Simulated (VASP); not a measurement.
B2Se: single point with PBE

Crystal: B2Se.

```
CELL_PARAMETERS angstrom
2.97063 0.00000 0.00000
-1.48531 2.57264 0.00000
0.00000 0.00000 9.31775
ATOMIC_POSITIONS crystal
B 0.33333 0.66667 0.47886
B 0.66667 0.33333 0.97886
B 0.33333 0.66667 0.02114
B 0.66667 0.33333 0.52114
Se 0.33333 0.66667 0.25000
Se 0.66667 0.33333 0.75000
```

| Quantity | Value |
| --- | --- |
| Program | VASP 6.6.1 |
| Task | single point |
| Functional | PBE |
| Potentials or basis | VASP PAW PBE potentials, release 64 (B, Se) |
| Cutoff | 500 eV |
| k mesh | 6 × 6 × 2 |
| Occupations | gaussian, width 0.1 eV |
| Spin | no spin polarisation |
| Dipole correction | no |
| Further INCAR settings | ALGO = Normal; EDIFF = 1e-06; NBANDS = 21 |

```json
{"Pressure": "0.1 GPa", "Largest force": "0.003 eV/Å", "Band gap on the k mesh": "zero (bands 12 and 13 overlap by 5.78 eV)"}
```

Forces on the atoms (eV/Å):
```
B    0.000  0.000  0.003
B    0.000  0.000  0.003
B    0.000  0.000 -0.003
B    0.000  0.000 -0.003
Se   0.000  0.000  0.000
Se   0.000  0.000  0.000
```

Stress tensor (GPa, compression positive):
```
0.01 0.00 0.00
0.00 0.01 0.00
0.00 0.00 0.35
```

Levels at points of the mesh, in eV from the Fermi level:
| k point | band 8 | band 9 | band 10 | band 11 | band 12 | band 13 | band 14 | band 15 | band 16 | band 17 |
| --- | --- | --- | --- | --- | --- | --- | --- | --- | --- | --- |
| (0.00, 0.00, 0.00) | 0.89 | 0.89 | 1.67 | 1.67 | 2.49 | 2.49 | 3.86 | 3.86 | 6.52 | 6.78 |
| (0.50, 0.00, 0.00) | -4.24 | -3.89 | -2.18 | -1.67 | -0.84 | 0.28 | 1.76 | 2.51 | 4.21 | 5.55 |
| (0.00, 0.00, 0.50) | 1.16 | 1.16 | 1.16 | 3.03 | 3.03 | 3.26 | 3.26 | 3.26 | 3.26 | 8.10 |
| (0.50, 0.00, 0.50) | -5.37 | -2.31 | -2.31 | -1.37 | -1.37 | 1.11 | 1.11 | 2.58 | 2.58 | 5.84 |

It took 24 s on 1 thread of Intel Xeon 8481C (shared host), peak memory 0.18 GiB.

Caveat: the k points lie up to 0.41 Å⁻¹ apart, too coarse for converged energies and pressures of a metal.
